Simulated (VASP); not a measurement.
A run of VASP 6.6.1 is set up as follows.

The input INCAR:

```
ALGO = Normal
EDIFF = 1E-6
ENCUT = 500
GGA = RE
GGA_COMPAT = False
ISIF = 2
ISMEAR = -1
IVDW = 12
LASPH = True
LCHARG = False
LREAL = False
LWAVE = False
NBANDS = 16
NELM = 120
PREC = Accurate
SIGMA = 0.05
```

Contents of KPOINTS:

```
k-points
0
Gamma
  8 8 8
```

The input POSCAR:

```
AgBr
1.0
    0.0000000000      2.8562359846      2.8562359846
    2.8562359846      0.0000000000      2.8562359846
    2.8562359846      2.8562359846      0.0000000000
Ag Br
1 1
Direct
    0.0000000000      0.0000000000      0.0000000000
    0.5000000000      0.5000000000      0.5000000000
```

Potentials or basis: VASP PAW PBE potentials, release 64 (Ag, Br).

Run with:

```console
$ cat potpaw_PBE.64/Ag/POTCAR potpaw_PBE.64/Br/POTCAR > POTCAR
$ mpirun -np 1 vasp_std > vasp.out
```

Q: What does it give for the pressure?

A: -0.1 GPa.

Q: Estimate the band gap on the k mesh.

A: 0.79 eV (least direct gap 2.78 eV).

Q: What does it give for the dispersion energy per atom?

A: -0.723 eV.

Caveat: semilocal functionals underestimate gaps, and a narrow one can read as zero; the PAW data sets were made with another functional, which shifts forces and pressure a little. A k mesh can miss the band edges.

Run time: the revPBE+D3(BJ) single point behind this (2 atoms in its input) needed 18 s of wall time on one MPI rank of Intel Xeon Platinum 8375C (Ice Lake). The host was shared with other jobs, which can slow a run.
